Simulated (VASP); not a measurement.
Crystal: Fe.

```
Fe
1.0
     1.25576   -2.17503    0.00000
     1.25576    2.17503    0.00000
     0.00000    0.00000    4.04565
Fe
2
Direct
  0.33333 0.66667 0.25000
  0.66667 0.33333 0.75000
```

This isn't the form of Fe at room conditions, which is bcc.

| Item | Value |
| --- | --- |
| Program | VASP 6.6.1 |
| Task | relaxation of cell and atoms |
| Functional | PBE |
| Potentials or basis | VASP PAW PBE potentials, release 64 (Fe) |
| Cutoff | 600 eV |
| k mesh | 6 × 6 × 4 |
| Occupations | fermi-dirac, width 0.1 eV |
| Spin | no spin polarisation |

At the start: pressure -18.6 GPa; volume 11.05 Å³/atom.

Q: Where does the relaxation end?

A: Over 9 steps the energy falls by 57.9 meV/atom and the volume is 10.21 Å³/atom (-7.6 %); space group P6_3/mmc (No. 194, to 0.1 Å) before and after.

Step by step:
```tsv
step	energy change (eV)	largest force (eV/Å)	pressure (GPa)	volume (Å³)
1	0.0000	0.0000	-18.62	22.10
2	0.1445	0.0000	42.23	18.24
3	-0.1129	0.0000	-0.13	20.43
4	-0.1130	0.0000	0.42	20.40
5	-0.1130	0.0000	0.89	20.36
6	-0.1155	0.0000	0.41	20.40
7	-0.1157	0.0000	0.48	20.39
8	-0.1156	0.0000	-0.59	20.47
9	-0.1157	0.0000	0.03	20.43
```

Final structure:
```
CELL_PARAMETERS angstrom
1.23329 -2.13612 0.00000
1.23329 2.13612 0.00000
0.00000 0.00000 3.87655
ATOMIC_POSITIONS crystal
Fe 0.33333 0.66667 0.25000
Fe 0.66667 0.33333 0.75000
```

Caveat: the k points lie up to 0.49 Å⁻¹ apart in the final cell, too coarse for converged energies and pressures of a metal; the run has no spin polarisation.

The PBE cell relaxation behind this (2 atoms in its input) needed 24 s on one MPI rank of Intel Xeon 6975P-C (Granite Rapids). Command: `mpirun -np 1 vasp_std > vasp.out`. The host was shared with other jobs.
